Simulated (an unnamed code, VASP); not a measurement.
Two plane-wave programs on GaP

```
Ga P
1.0
     0.00000    2.74858    2.74858
     2.74858    0.00000    2.74858
     2.74858    2.74858    0.00000
Ga P
1 1
Cartesian
  0.0000 0.0000 0.0000
  4.1229 4.1229 4.1229
```

Alike in both runs: task single point; functional LDA; k mesh 8 × 8 × 8; occupations gaussian, width 0.02 eV; no spin polarisation.

|  | VASP | unnamed code |
| --- | --- | --- |
| version | VASP 6.6.1 | unnamed code |
| potentials or method | VASP PAW LDA potentials, release 64 (Ga_d, P), cutoff 500 eV | scalar-relativistic, plane waves, PAW |
| valence electrons in the cell | 18 | 18 |

|  | VASP | unnamed code | unnamed code less VASP |
| --- | --- | --- | --- |
| gap on the k mesh at the Fermi level (eV) | 1.43 | 1.40 | -0.028 |
| least direct gap on the mesh (eV) | 1.43 | 1.40 | -0.028 |
| pressure (GPa) | -4.6 | -4.6 | -0.05 |

LDA's correlation is that of Perdew and Zunger in VASP and of Perdew and Wang (1992) in the unnamed code.

Run times:

- unnamed code: 0.58 s of wall time on 4 threads of an Intel Xeon Platinum 8488C (Sapphire Rapids), started by `dft run input.yaml --threads 4 --pin off --max-ram 10240MiB --backend cpu --events-out ev --progress --plain --runs-dir out`.

Each run was timed once on a shared host, so it is rough. A time includes anything else that the run computed. The unnamed code was a development build. These times show the scale of the cost.
